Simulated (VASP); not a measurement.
AlAs: single point with PBE+D3(BJ)

AlAs, a slab with vacuum:

```xyz
4
Lattice="4.0382 0.0000 0.0000 -2.0191 3.4972 0.0000 0.0000 0.0000 18.4173" Properties=species:S:1:pos:R:3 pbc="T T T"
Al    0.0000    2.3314    4.9586
Al    5.3842   -0.7771    9.8873
As    2.0191    1.1657    4.5000
As    3.3651    0.3886    9.4286
```

This cell differs from its parent crystal: layers slid over each other.

```json
{
 "Program": "VASP 6.6.1",
 "Task": "single point",
 "Functional": "PBE",
 "Dispersion": "D3(BJ)",
 "Potentials or basis": "VASP PAW PBE potentials, release 64 (Al, As)",
 "Cutoff": "400 eV",
 "k mesh": "9 × 9 × 1",
 "Occupations": "gaussian, width 0.05 eV",
 "Spin": "no spin polarisation",
 "Dipole correction": "yes",
 "Further INCAR settings": "ALGO = Normal; EDIFF = 1e-06; NBANDS = 16; NELMDL = -8"
}
```

The largest force is 0.075 eV/Å. The band gap on the k mesh is 0.98 eV (least direct gap 1.28 eV). The dispersion energy per atom is -0.160 eV.

Forces in eV/Å, atoms in the order of the input:
```
Al   0.006 -0.004  0.069
Al  -0.007  0.004 -0.023
As  -0.011  0.006  0.027
As   0.012 -0.007 -0.074
```

Levels at points of the mesh, in eV from the valence-band top:
```tsv
k point	band 4	band 5	band 6	band 7	band 8	band 9	band 10	band 11	band 12	band 13
(0.00, 0.00, 0.00)	-2.01	-1.33	-1.33	-0.53	-0.53	0.98	1.86	2.94	3.98	3.98
```

Wall time 110 s on 1 thread of Intel Xeon 8481C, on a shared host, peak memory 0.32 GiB.

Caveat: the cell differs from its parent crystal (layers slid over each other).
